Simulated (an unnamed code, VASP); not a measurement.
## Two plane-wave programs on Si2Br3

```
Si Br
1.0
     7.58216    0.00000    0.00000
    -3.79108    6.56634    0.00000
     0.00000    0.00000    3.57575
Si Br
2 3
Direct
  0.33333 0.66667 0.50000
  0.66667 0.33333 0.50000
  0.50000 0.00000 0.00000
  0.00000 0.50000 0.00000
  0.50000 0.50000 0.00000
```

Alike in both runs: functional PBE; k mesh 3 × 3 × 6; occupations gaussian, width 0.1 eV; no spin polarisation.

The unnamed code relaxed the structure, and its values are those at the end. VASP's run is a single point on that final structure, the one shown.

|  | VASP | unnamed code |
| --- | --- | --- |
| version | VASP 6.6.1 | unnamed code |
| potentials or method | VASP PAW PBE potentials, release 64 (Si, Br) | scalar-relativistic, plane waves, PAW |
| plane-wave cutoff (eV) | 520 | 420 |
| valence electrons in the cell | 29 | 29 |

|  | VASP | unnamed code | unnamed code less VASP |
| --- | --- | --- | --- |
| gap on the k mesh at the Fermi level (eV) | none | none | - |
| pressure (GPa) | 0.1 | 0.1 | 0.00 |

A gap of «none» marks a metal or a gap that the smearing closes.

Run times:

- unnamed code: 23 s of wall time on 1 thread of an Intel Xeon at 2.5 GHz (Skylake/Cascade Lake), started by `dft run input.yaml --threads 1 --pin off --max-ram 2560MiB --backend cpu --events-out ev --progress --plain --runs-dir out`.

Each time is that of a single run on a shared host, so it is rough. The unnamed code's time covers its whole relaxation, of 3 steps. The unnamed code was a development build. These times show the scale of the cost.
